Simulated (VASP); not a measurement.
# Mn3Sb (Pm-3m) in VASP: further runs

The runs below take Mn3Sb through single point, relaxation of cell and atoms, with PBEsol.

Everything below comes from runs of VASP 6.6.1. Logs are shortened: lines on timing, memory, paths and dates and some standing lists are left out, and cuts for length are marked.

### 1 The cell of the first run

Symmetry: Pm-3m, No. 221, cubic system. Conventional cell: a = 3.830 Å, b = 3.830 Å, c = 3.830 Å, α = 90.00°, β = 90.00°, γ = 90.00°. Within 3.6 Å of Mn (site symmetry 4/mmm) lie 8 Mn at 2.71 Å and 4 Sb at 2.71 Å. Sb (site symmetry m-3m) has 12 Mn at 2.71 Å within 3.6 Å.

### 2 Single point, PBEsol, collinear spin, ferromagnetic start (14.05 Å³/atom)

INCAR reads:

```
ALGO = Fast ; EDIFF = 1E-6
ENCUT = 520 ; GGA = PS
ISIF = 2 ; ISMEAR = 0
ISPIN = 2 ; LASPH = T
LCHARG = F ; LMAXMIX = 4
LORBIT = 11 ; LREAL = F
LWAVE = F ; MAGMOM = 2.16 2.16 2.16 0
NBANDS = 34 ; NELM = 150
PREC = Accurate ; SIGMA = 0.1
```

KPOINTS reads:

```
k-points
0
Gamma
  12 12 12
```

POSCAR reads:

```
Mn3Sb
1.0
    3.8301777088      0.0000000000      0.0000000000
    0.0000000000      3.8301777088      0.0000000000
    0.0000000000      0.0000000000      3.8301777088
Mn Sb
3 1
Direct
    0.0000000000      0.5000000000      0.5000000000
    0.5000000000      0.0000000000      0.5000000000
    0.5000000000      0.5000000000      0.0000000000
    0.0000000000      0.0000000000      0.0000000000
```

Potentials or basis: VASP PAW PBE potentials, release 64 (Mn_pv, Sb).

Started as:

```bash
$ cat potpaw_PBE.64/Mn_pv/POTCAR potpaw_PBE.64/Sb/POTCAR > POTCAR
$ mpirun -np 1 vasp_std > vasp.out
```

OUTCAR:

```text
EDIFF = 1E-6
   ENCUT = 520
   GGA = PS
   ISIF = 2
   ISMEAR = 0
   ISPIN = 2
   LASPH = T
   LORBIT = 11
   LREAL = F
   NELM = 150
   PREC = Accurate

 ion  position               nearest neighbor table
   1  0.000  0.500  0.500-   2 2.71   3 2.71   4 2.71   3 2.71   4 2.71   2 2.71   4 2.71   4 2.71
                             2 2.71   3 2.71   3 2.71   2 2.71
   2  0.500  0.000  0.500-   1 2.71   3 2.71   4 2.71   3 2.71   4 2.71   1 2.71   3 2.71   3 2.71
                             1 2.71   4 2.71   4 2.71   1 2.71
   3  0.500  0.500  0.000-   1 2.71   2 2.71   4 2.71   1 2.71   2 2.71   2 2.71   4 2.71   2 2.71
                             1 2.71   4 2.71   1 2.71   4 2.71
   4  0.000  0.000  0.000-   1 2.71   2 2.71   3 2.71   1 2.71   2 2.71   1 2.71   3 2.71   1 2.71
                             2 2.71   3 2.71   2 2.71   3 2.71

  LATTYP: Found a simple cubic cell.
 ALAT       =     3.8301777088

  Lattice vectors:

 A1 = (   3.8301777088,   0.0000000000,   0.0000000000)
 A2 = (   0.0000000000,   3.8301777088,   0.0000000000)
 A3 = (   0.0000000000,   0.0000000000,   3.8301777088)

Analysis of symmetry for initial positions (statically):
=====================================================================
 Subroutine PRICEL returns:
 Original cell was already a primitive cell.

 Routine SETGRP: Setting up the symmetry group for a
 simple cubic supercell.

 Subroutine GETGRP returns: Found 48 space group operations
 (whereof 48 operations were pure point group operations)
 out of a pool of 48 trial point group operations.

The static configuration has the point symmetry O_h .

Analysis of symmetry for dynamics (positions and initial velocities):
=====================================================================
 Subroutine PRICEL returns:
 Original cell was already a primitive cell.

 Routine SETGRP: Setting up the symmetry group for a
 simple cubic supercell.

 Subroutine GETGRP returns: Found 48 space group operations
 (whereof 48 operations were pure point group operations)
 out of a pool of 48 trial point group operations.

The dynamic configuration has the point symmetry O_h .

Analysis of structural, dynamic, and magnetic symmetry:
=====================================================================
 Subroutine PRICEL returns:
 Original cell was already a primitive cell.

 Routine SETGRP: Setting up the symmetry group for a
 simple cubic supercell.

 Subroutine GETGRP returns: Found 48 space group operations
 (whereof 48 operations were pure point group operations)
 out of a pool of 48 trial point group operations.

The overall configuration has the point symmetry O_h .

 Subroutine INISYM returns: Found 48 space group operations
 (whereof 48 operations are pure point group operations),
 and found     1 'primitive' translations

----------------------------------------------------------------------------------------

                                     Primitive cell

  volume of cell :      56.1897

  direct lattice vectors                    reciprocal lattice vectors
     3.830177709  0.000000000  0.000000000     0.261084492  0.000000000  0.000000000
     0.000000000  3.830177709  0.000000000     0.000000000  0.261084492  0.000000000
     0.000000000  0.000000000  3.830177709     0.000000000  0.000000000  0.261084492

  length of vectors
     3.830177709  3.830177709  3.830177709     0.261084492  0.261084492  0.261084492

  position of ions in fractional coordinates (direct lattice)
     0.000000000  0.500000000  0.500000000
     0.500000000  0.000000000  0.500000000
     0.500000000  0.500000000  0.000000000
     0.000000000  0.000000000  0.000000000

  ion indices of the primitive-cell ions
   primitive index   ion index
                 1           1
                 2           2
                 3           3
                 4           4

----------------------------------------------------------------------------------------

 KPOINTS: k-points

Automatic generation of k-mesh.
 Grid dimensions read from file:
 generate k-points for:   12   12   12

 Generating k-lattice:

  Cartesian coordinates                     Fractional coordinates (reciprocal lattice)
     0.021757041  0.000000000  0.000000000     0.083333333  0.000000000  0.000000000
     0.000000000  0.021757041  0.000000000     0.000000000  0.083333333  0.000000000
     0.000000000  0.000000000  0.021757041     0.000000000  0.000000000  0.083333333

  Length of vectors
     0.021757041  0.021757041  0.021757041

  Shift w.r.t. Gamma in fractional coordinates (k-lattice)
     0.000000000  0.000000000  0.000000000

 Subroutine IBZKPT returns following result:
 ===========================================

 Found     84 irreducible k-points:

 Following reciprocal coordinates:
            Coordinates               Weight
  0.000000  0.000000  0.000000      1.000000
  0.083333  0.000000  0.000000      6.000000
  0.166667  0.000000  0.000000      6.000000
  0.250000  0.000000  0.000000      6.000000
  0.333333  0.000000  0.000000      6.000000
  0.416667  0.000000  0.000000      6.000000
[... 16 lines left out ...]
  0.333333  0.333333  0.000000     12.000000
  0.416667  0.333333  0.000000     24.000000
 [... further k-points ...]
   k-points           NKPTS =     84   k-points in BZ     NKDIM =     84   number of bands    NBANDS=     34
   number of dos      NEDOS =    301   number of ions     NIONS =      4
   total plane-waves  NPLWV =  21952
   dimension x,y,z NGX =    28 NGY =   28 NGZ =   28
   dimension x,y,z NGXF=    56 NGYF=   56 NGZF=   56
   ions per type =               3   1
   NGX,Y,Z   is equivalent  to a cutoff of  12.15, 12.15, 12.15 a.u.
   NGXF,Y,Z  is equivalent  to a cutoff of  24.31, 24.31, 24.31 a.u.
 SYSTEM =  unknown system
   PREC   = accura    normal or accurate (medium, high low for compatibility)
   ISTART =      0    job   : 0-new  1-cont  2-samecut
   ICHARG =      2    charge: 1-file 2-atom 10-const
   ISPIN  =      2    spin polarized calculation?
   LNONCOLLINEAR =      F non collinear calculations
   LSORBIT =      F    spin-orbit coupling
   LASPH  =      T    aspherical Exc in radial PAW
   ENCUT  =  520.0 eV  38.22 Ry    6.18 a.u.   7.12  7.12  7.12*2*pi/ulx,y,z
   NELM   =    150;   NELMIN=  2; NELMDL= -5     # of ELM steps
   EDIFF  = 0.1E-05   stopping-criterion for ELM
   LREAL  =      F    real-space projection
   EDIFFG = 0.1E-04   stopping-criterion for IOM
   NSW    =      0    number of steps for IOM
   IBRION =     -1    ionic relax: 0-MD 1-quasi-New 2-CG
   NFREE  =      0    steps in history (QN), initial steepest desc. (CG)
   ISIF   =      2    stress and relaxation
   ISYM   =      2    0-nonsym 1-usesym 2-fastsym
   POTIM  = 0.5000    time-step for ionic-motion
   TEBEG  =    0.0;   TEEND  =   0.0 temperature during run
   PSTRESS=    0.0 pullay stress
   NELECT =      44.0000    total number of electrons
   NUPDOWN=      -1.0000    fix difference up-down
   EMIN   =  10.00;   EMAX   =-10.00  energy-range for DOS
   EFERMI =   0.00;   METHOD = LEGACY
   ISMEAR =     0;   SIGMA  =   0.10  broadening in eV -4-tet -1-fermi 0-gaus
   EFERMI_NEDOS =   21; number of points for ismear=-14 and -15
   IALGO  =     68    algorithm
   IMIX   =      4    mixing-type and parameters
     AMIX     =   0.40;   BMIX     =  1.00
     AMIX_MAG =   1.60;   BMIX_MAG =  1.00
  volume/ion in A,a.u.               =      14.05        94.80
  Fermi-wavevector in a.u.,A,eV,Ry     =   1.508945  2.851493 30.979317  2.276916
  Thomas-Fermi vector in A             =   2.619332
   LORBIT       =     11    0 simple, 1 ext, 2 COOP (PROOUT), +10 PAW based schemes
   GGA     = PS    functional components
   LHFCALC =     F    Hartree Fock is set to
   AEXX    =    0.0000 exact exchange contribution
   IVDW    =     0    specifies the selected vdW correction
   LEPSILON=     F    determine dielectric tensor
   LRPA    =     F    only Hartree local field effects (RPA)
 spin polarized calculation
 RMM-DIIS sequential band-by-band and
 Gauss-broadening in eV      SIGMA  =   0.10
  energy-cutoff  :      520.00
  volume of cell :       56.19
 maximum number of plane-waves:      1532
   NGX = 15   NGY = 15   NGZ = 15

 number of electron      43.9999990 magnetization       6.1136758

 Free energy of the ion-electron system (eV)
  ---------------------------------------------------
  ext. energy  EPLUGINS =         0.00000000
  ---------------------------------------------------
  free energy    TOTEN  =       -33.23005928 eV

  energy without entropy =      -33.22233050  energy(sigma->0) =      -33.22619489

 E-fermi :  10.2078     XC(G=0): -12.8079

 val. band max:       10.2069477331   @ k =   0.1667   0.0833   0.0000
 cond. band min:      10.2119514878   @ k =   0.5000   0.4167   0.1667
 fundamental gap:      0.0050037547
 Fermi energy:        10.2077674470

 spin component 1

 k-point     1 :       0.0000    0.0000    0.0000
  band No.  band energies     occupation
      1     -38.4599      1.00000
      2     -38.4599      1.00000
      3     -38.4599      1.00000
      4     -38.3824      1.00000
      5     -38.3824      1.00000
      6     -38.3824      1.00000
[... 877 lines left out ...]
     33      18.6240      0.00000
     34      19.3136      0.00000

 [... further k-points ...]

 spin component 2

 k-point     1 :       0.0000    0.0000    0.0000
  band No.  band energies     occupation
      1     -36.3142      1.00000
      2     -36.3142      1.00000
      3     -36.3142      1.00000
      4     -36.1941      1.00000
      5     -36.1941      1.00000
      6     -36.1940      1.00000
[... 877 lines left out ...]
     33      19.4502      0.00000
     34      19.8926      0.00000

 [... further k-points ...]

------------------------ aborting loop because EDIFF is reached ----------------------------------------

  FORCE on cell =-STRESS in cart. coord.  units (eV):
  Direction    XX          YY          ZZ          XY          YZ          ZX
  --------------------------------------------------------------------------------------
  -------------------------------------------------------------------------------------
  Total       -3.3623046     -3.3623046     -3.3623046      0.0000000     -0.0000000      0.0000000
  in kB      -95.8717957    -95.8717957    -95.8717957      0.0000000     -0.0000000      0.0000000
  external PRESSURE =     -95.8717957 kB  Pullay stress =       0.0000000 kB

 VOLUME and BASIS-vectors are now :
 -----------------------------------------------------------------------------
  energy-cutoff  :      520.00
  volume of cell :       56.19
      direct lattice vectors                 reciprocal lattice vectors
     3.830177709  0.000000000  0.000000000     0.261084492  0.000000000  0.000000000
     0.000000000  3.830177709  0.000000000     0.000000000  0.261084492  0.000000000
     0.000000000  0.000000000  3.830177709     0.000000000  0.000000000  0.261084492

 POSITION                                       TOTAL-FORCE (eV/Angst)
 -----------------------------------------------------------------------------------
      0.00000      1.91509      1.91509         0.000000      0.000000      0.000000
      1.91509      0.00000      1.91509         0.000000      0.000000      0.000000
      1.91509      1.91509      0.00000         0.000000      0.000000      0.000000
      0.00000      0.00000      0.00000         0.000000      0.000000      0.000000
 -----------------------------------------------------------------------------------
    total drift:                                0.000000      0.000000      0.000000

  FREE ENERGIE OF THE ION-ELECTRON SYSTEM (eV)
  ---------------------------------------------------
  free  energy   TOTEN  =       -33.2300592835 eV

  energy  without entropy=      -33.2223304998  energy(sigma->0) =      -33.22619489

 total charge

# of ion       s       p       d       tot
------------------------------------------
    1        0.316   6.286   5.128  11.730
    2        0.316   6.286   5.128  11.730
    3        0.316   6.286   5.128  11.730
    4        1.068   1.349   0.121   2.538
--------------------------------------------------
tot          2.015  20.208  15.507  37.729

 magnetization (x)

# of ion       s       p       d       tot
------------------------------------------
    1        0.006   0.010   2.011   2.026
    2        0.006   0.010   2.011   2.026
    3        0.006   0.010   2.011   2.026
    4       -0.000  -0.116   0.015  -0.102
--------------------------------------------------
tot          0.016  -0.086   6.048   5.977
```

Wall time 4.4 min (1 thread of Intel Xeon Platinum 8259CL at 2.50GHz (Skylake/Cascade Lake), shared host); peak memory 0.33 GiB.

Results:

```yaml
Free_energy: -33.2301 eV
Pressure: -9.6 GPa
Net_moment: 6.11 μB per cell
Site_moments: Mn +2.03; Sb -0.10 μB
Valence_electrons_inside_the_program's_atomic_spheres: Mn 11.73; Sb 2.54
```

Caveat: the cell stands under tension; the PAW data sets were made with another functional, which shifts forces and pressure a little; spin-orbit coupling is left out, which moves the levels of the heavy elements; the run started ferromagnetic, and an antiferromagnetic order may lie lower in energy.

### 3 Single point, PBEsol, collinear spin

This run uses another cell than the first one, of 13.27 Å³/atom.

INCAR reads:

```
PREC = Accurate ; ENCUT = 520
EDIFF = 1E-7 ; ISMEAR = 0
SIGMA = 0.1 ; LREAL = F
LASPH = T ; NELM = 150
ALGO = Normal ; ISIF = 2
LWAVE = F ; LCHARG = F
ISPIN = 2 ; MAGMOM = 2.98 2.98 2.98 -0.17
LORBIT = 11 ; LMAXMIX = 4
GGA = PS ; NBANDS = 34
```

KPOINTS reads:

```
regular mesh
0
Gamma
  6 6 6
```

POSCAR reads:

```
Mn3Sb
1.0
    3.7577694244      0.0000000000      0.0000000000
    0.0000000000      3.7577694244      0.0000000000
    0.0000000000      0.0000000000      3.7577694244
Mn Sb
3 1
Direct
    0.0000000000      0.5000000000      0.5000000000
    0.5000000000      0.0000000000      0.5000000000
    0.5000000000      0.5000000000      0.0000000000
    0.0000000000      0.0000000000      0.0000000000
```

Potentials or basis: VASP PAW PBE potentials, release 64 (Mn_pv, Sb).

Started as:

```bash
$ cat potpaw_PBE.64/Mn_pv/POTCAR potpaw_PBE.64/Sb/POTCAR > POTCAR
$ mpirun -np 1 vasp_std > vasp.out
```

Wall time 92 s (1 thread of Intel Xeon Platinum 8259CL at 2.50GHz (Skylake/Cascade Lake), shared host); peak memory 0.2 GiB.

It converged, with:

| Item | Value |
| --- | --- |
| Free energy | -33.3261 eV |
| Pressure | 0.3 GPa |
| Band gap on the k mesh | zero (filled and empty bands overlap) |
| Net moment | 6.02 μB per cell |
| Site moments | Mn +1.98; Sb -0.09 μB |
| Valence electrons inside the program's atomic spheres | Mn 11.82; Sb 2.60 |

Levels at points of the mesh, in eV from the Fermi level:
Spin up:
```
           k point  band 21  band 22  band 23  band 24  band 25  band 26  band 27  band 28  band 29  band 30
(0.00, 0.00, 0.00)    -1.23    -1.23    -0.37    -0.37     0.30     0.88     0.88     0.88     3.49     6.68
(0.50, 0.00, 0.00)    -1.12    -0.92    -0.89    -0.89    -0.24     0.88     3.01     3.01     3.80     5.33
(0.50, 0.50, 0.00)    -1.26    -1.22    -1.19    -1.00    -0.86    -0.27     1.20     1.20     5.00     5.25
(0.50, 0.50, 0.50)    -1.29    -1.29    -1.01    -1.01    -0.31     0.53     0.53     0.53     0.63     4.62
```
Spin down:
| k point | band 16 | band 17 | band 18 | band 19 | band 20 | band 21 | band 22 | band 23 |
| --- | --- | --- | --- | --- | --- | --- | --- | --- |
| (0.00, 0.00, 0.00) | -1.93 | -1.70 | -1.70 | -1.70 | 0.82 | 0.82 | 0.82 | 2.13 |
| (0.50, 0.00, 0.00) | -1.36 | -0.54 | -0.54 | -0.13 | 0.25 | 0.70 | 0.70 | 0.98 |
| (0.50, 0.50, 0.00) | -1.12 | -1.12 | -0.38 | -0.38 | 0.57 | 0.78 | 0.89 | 0.89 |
| (0.50, 0.50, 0.50) | -2.93 | -0.32 | -0.32 | -0.32 | 0.01 | 1.06 | 1.06 | 1.06 |

Caveat: the PAW data sets were made with another functional, which shifts forces and pressure a little; spin-orbit coupling is left out, which moves the levels of the heavy elements.

### 4 Relaxation of cell and atoms, PBEsol, collinear spin

This run uses another cell than the first one, of 16.02 Å³/atom.

INCAR reads:

```
  PREC = Accurate
  ENCUT = 600
  EDIFF = 1E-7
  ISMEAR = 0
  SIGMA = 0.1
  LREAL = F
  LASPH = T
  NELM = 150
  ALGO = Fast
  ISIF = 3
  LWAVE = F
  LCHARG = F
  ISPIN = 2
  MAGMOM = 2.98 2.98 2.98 -0.17
  LORBIT = 11
  LMAXMIX = 4
  GGA = PS
  IBRION = 2
  NSW = 100
  EDIFFG = -0.05
```

KPOINTS is that of step 3.

POSCAR reads:

```
Mn3Sb
1.0
    4.0017000000      0.0000000000      0.0000000000
    0.0000000000      4.0017000000      0.0000000000
    0.0000000000      0.0000000000      4.0017000000
Mn Sb
3 1
Direct
    0.0000000000      0.5000000000      0.5000000000
    0.5000000000      0.0000000000      0.5000000000
    0.5000000000      0.5000000000      0.0000000000
    0.0000000000      0.0000000000      0.0000000000
```

Started as:

```bash
$ cat potpaw_PBE.64/Mn_pv/POTCAR potpaw_PBE.64/Sb/POTCAR > POTCAR
$ mpirun -np 1 vasp_std > vasp.out
```

Wall time 7.9 min (1 thread of Intel Xeon Platinum 8259CL at 2.50GHz (Skylake/Cascade Lake), shared host); peak memory 0.25 GiB.

It converged, with:

* Free energy: -33.3341 eV
* Relaxed volume: 13.28 Å³/atom
* Relaxed cell: a = 3.759 Å, b = 3.759 Å, c = 3.759 Å, α = 90.00°, β = 90.00°, γ = 90.00°
* Space group after relaxing (to 0.1 Å): Pm-3m (No. 221)
* Energy gained by relaxing: 220.6 meV/atom
* Ionic steps: 5
* Pressure after relaxing: 0.0 GPa
* Band gap on the k mesh: zero (filled and empty bands overlap)
* Net moment: 6.02 μB per cell
* Site moments: Mn +1.99; Sb -0.09 μB
* Valence electrons inside the program's atomic spheres: Mn 11.82; Sb 2.60

The path:
| step | energy change (eV) | largest force (eV/Å) | pressure (GPa) | volume (Å³) |
| --- | --- | --- | --- | --- |
| 1 | 0.0000 | 0.0000 | -14.64 | 64.08 |
| 2 | -0.8484 | 0.0000 | 6.70 | 51.44 |
| 3 | -0.8809 | 0.0000 | 1.40 | 52.75 |
| 4 | -0.8807 | 0.0000 | -1.44 | 53.53 |
| 5 | -0.8825 | 0.0000 | -0.02 | 53.13 |

Final structure:
```
Mn Sb
1.0
     3.75927    0.00000    0.00000
     0.00000    3.75927    0.00000
     0.00000    0.00000    3.75927
Mn Sb
3 1
Direct
  0.00000 0.50000 0.50000
  0.50000 0.00000 0.50000
  0.50000 0.50000 0.00000
  0.00000 0.00000 0.00000
```

Levels at points of the mesh, in eV from the Fermi level:
Spin up:
```
           k point  band 21  band 22  band 23  band 24  band 25  band 26  band 27  band 28  band 29  band 30
(0.00, 0.00, 0.00)    -1.23    -1.23    -0.37    -0.37     0.30     0.87     0.87     0.87     3.48     6.67
(0.50, 0.00, 0.00)    -1.12    -0.92    -0.89    -0.89    -0.24     0.87     3.00     3.00     3.79     5.33
(0.50, 0.50, 0.00)    -1.26    -1.22    -1.19    -1.00    -0.86    -0.28     1.19     1.19     4.99     5.24
(0.50, 0.50, 0.50)    -1.29    -1.29    -1.01    -1.01    -0.31     0.53     0.53     0.53     0.62     4.61
```
Spin down:
```tsv
k point	band 17	band 18	band 19	band 20	band 21	band 22
(0.00, 0.00, 0.00)	-1.70	-1.70	-1.70	0.82	0.82	0.82
(0.50, 0.00, 0.00)	-0.53	-0.53	-0.13	0.25	0.70	0.70
(0.50, 0.50, 0.00)	-1.11	-0.38	-0.38	0.57	0.78	0.89
(0.50, 0.50, 0.50)	-0.31	-0.31	-0.31	0.01	1.06	1.06
```

Caveat: the volume moved by over 15 % at a fixed basis, so the end points are rough; the PAW data sets were made with another functional, which shifts forces and pressure a little; spin-orbit coupling is left out, which moves the levels of the heavy elements.

(Continued in part 2 of 2.)

The gap in the log of VASP goes by the Fermi energy; the results here count the filled bands.